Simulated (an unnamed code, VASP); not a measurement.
# One calculation of Mg2BeS3, two programs

Contents of INCAR:

```
ALGO = Normal
EDIFF = 1E-7
EDIFFG = -0.04
ENCUT = 600
GGA = PE
GGA_COMPAT = F
IBRION = 2
ISIF = 3
ISMEAR = 0
LASPH = T
LCHARG = F
LREAL = F
LWAVE = F
NELM = 120
NELMIN = 4
NSW = 90
PREC = Accurate
SIGMA = 0.1
```

Contents of KPOINTS:

```
k-points
0
Gamma
  6 4 2
```

File POSCAR:

```
Mg2BeS3
1.0
    3.5264876300      0.0000000000      0.0000000000
    0.0000000000      4.3923698800      0.0000000000
    0.0000000000      0.0000000000      7.6262992700
Mg Be S
2 1 3
Direct
    0.0000000000      0.5000000000      0.0282520000
    0.0000000000      0.0000000000      0.4849210100
    0.5000000000      0.5000000000      0.3249149900
    0.5000000000      0.0000000000      0.8361600000
    0.5000000000      0.0000000000      0.1815239900
    0.5000000000      0.5000000000      0.6442279800
```

Input for the unnamed code:

```yaml
crystal:
  lattice:
    - [3.52648763, 0.0, 0.0]
    - [0.0, 4.39236988, 0.0]
    - [0.0, 0.0, 7.62629927]
  atoms:
    - { symbol: Mg, position: [0.0, 0.5, 0.028252] }
    - { symbol: Mg, position: [0.0, 0.0, 0.48492101] }
    - { symbol: Be, position: [0.5, 0.5, 0.32491499] }
    - { symbol: S, position: [0.5, 0.0, 0.83616] }
    - { symbol: S, position: [0.5, 0.0, 0.18152399] }
    - { symbol: S, position: [0.5, 0.5, 0.64422798] }
basis:
  ecutwfc: 420
kpoints:
  mp_grid: { grid: [6, 4, 2] }
hamiltonian:
  xc: pbe
scf:
  occupations: { method: gaussian, width: 0.1 }
  lower_state_search: "off"
output:
  forces: true
  stress: true
  eigenvalues: true
relax:
  adjacent_minimum: "off"
  f_tol: 0.04
  max_steps: 70
  cell: { stress_tol: 0.4 }
```

Change from the starting cell: species swapped into the Nd2In3Ni type (Pmm2, No. 25).

Alike in both runs: task relaxation of cell and atoms; functional PBE; k mesh 6 × 4 × 2; occupations gaussian, width 0.1 eV; no spin polarisation.

|  | VASP | unnamed code |
| --- | --- | --- |
| version | VASP 6.6.1 | unnamed code |
| potentials or method | VASP PAW PBE potentials, release 64 (Mg, Be, S), cutoff 600 eV | scalar-relativistic, plane waves, PAW |
| valence electrons in the cell | 24 | 40 |

|  | VASP | unnamed code | unnamed code less VASP |
| --- | --- | --- | --- |
| gap on the k mesh at the Fermi level, each at its own relaxed structure (eV) | 0.40 | 0.42 | +0.024 |
| relaxed volume (Å³/atom) | 23.66 | 24.43 | +0.764 |
| relaxed length of the cell vector where the two differ most in proportion (Å) | 11.321 | 11.673 | +0.3524 |

VASP's potentials hold 24 valence electrons a cell and the unnamed code's 40, so a difference there can come from the potentials and not from the codes.

Noted on VASP's run: the volume moved by over 15 %.

How long it took:

|  | unnamed code | VASP |
| --- | --- | --- |
| wall time | 161 s | not given |
| run on | 1 thread | 1 core |
| processor | Arm Neoverse V1 | Intel Xeon 8259CL |
| launch command | `dft run input.yaml --threads 1 --pin off --max-ram 2560MiB --backend cpu --events-out ev --progress --plain --runs-dir out` | `mpirun -np 1 vasp_std > vasp.out` |

Each time is that of a single run on a shared host, so it is rough. The unnamed code's time covers its whole relaxation, of 21 steps. The unnamed code was a development build. These times show the scale of the cost.
